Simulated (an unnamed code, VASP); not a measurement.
# Two plane-wave programs on NiO

Contents of INCAR:

```
SYSTEM = NiO
ALGO = Normal ; EDIFF = 1E-6
ENCUT = 700 ; GGA = PE
GGA_COMPAT = .False. ; ISIF = 2
ISMEAR = 0 ; ISPIN = 2
LASPH = .True. ; LCHARG = .True.
LDAU = .True. ; LDAUJ = 0.9 0
LDAUL = 2 -1 ; LDAUPRINT = 1
LDAUTYPE = 1 ; LDAUU = 7 0
LELF = .True. ; LMAXMIX = 4
LORBIT = 11 ; LREAL = .False.
LVHAR = .True. ; LWAVE = .False.
MAGMOM = 2 -2 0 0 ; NBANDS = 36
NELM = 200 ; PREC = Accurate
SIGMA = 0.05
```

The input KPOINTS:

```
k-points
0
Gamma
  8 8 8
  0 0 0
```

The input POSCAR:

```
NiO
1.0
    0.0000000000      2.0913095100      2.0913095100
    4.1826190200      2.0913095100      2.0913095100
    4.1826190200      4.1826190200      0.0000000000
Ni O
2 2
Direct
    0.0000000000      0.0000000000      0.0000000000
    0.0000000000      0.0000000000      0.5000000000
    0.5000000000      0.5000000000      0.0000000000
    0.5000000000      0.5000000000      0.5000000000
```

Input for the unnamed code:

```yaml
crystal:
  lattice:
    - [0.0, 2.09130951, 2.09130951]
    - [4.18261902, 2.09130951, 2.09130951]
    - [4.18261902, 4.18261902, 0.0]
  atoms:
    - { symbol: Ni, position: [0.0, 0.0, 0.0], spin: 2.0 }
    - { symbol: O, position: [0.5, 0.5, 0.0] }
    - { symbol: Ni, position: [0.0, 0.0, 0.5], spin: -2.0 }
    - { symbol: O, position: [0.5, 0.5, 0.5] }
basis:
  ecutwfc: 420
  ecutrho_ratio: 4
kpoints:
  mp_grid: { grid: [8, 8, 8] }
hamiltonian:
  xc: pbe
  hubbard:
    sites:
      - { site: 0, l: d, u: 7.0, j: 0.9 }
      - { site: 2, l: d, u: 7.0, j: 0.9 }
scf:
  occupations: { method: gaussian, width: 0.05 }
  lower_state_search: "off"
  max_iter: 150
output:
  forces: true
  stress: true
  eigenvalues: true
  populations: true
  hubbard: { sites: [{ site: 0, l: d }, { site: 2, l: d }] }
magnetization:
  spin_polarized: true
```

Alike in both runs: task single point; functional PBE; k mesh 8 × 8 × 8; occupations gaussian, width 0.05 eV; collinear spin; Hubbard terms Ni d U = 7.0 eV, J = 0.9 eV.

|  | VASP | unnamed code |
| --- | --- | --- |
| version | VASP 6.6.1 | unnamed code |
| potentials or method | VASP PAW PBE potentials, release 64 (Ni_sv_GW, O) | scalar-relativistic, plane waves, PAW |
| plane-wave cutoff (eV) | 700 | 420 |
| valence electrons in the cell | 48 | 48 |

```csv
,VASP,unnamed code,unnamed code less VASP
gap on the k mesh at the Fermi level (eV),2.45,2.36,-0.095
least direct gap on the mesh (eV),3.91,3.35,-0.565
pressure (GPa),10.3,13.5,+3.15
net moment per atom (μB),0.00,0.00,0.000
size of the moment on the site where the two differ most (μB),1.80,1.74,-0.060
```

Site moments also hang on the region over which each program counts them. The programs project onto different local orbitals, so the same U acts differently, and such runs can settle in different states.

Run times:

- unnamed code: 4.3 s of wall time on 2 threads of an AMD EPYC 7R43 (Zen 3), started by `dft run input.yaml --threads 2 --pin off --max-ram 3072MiB --backend cpu --events-out ev --progress --plain --runs-dir out`.

Each time is that of a single run on a host shared with other jobs, which can slow it. A run may also have computed things that aren't shown. The unnamed code was a development build.
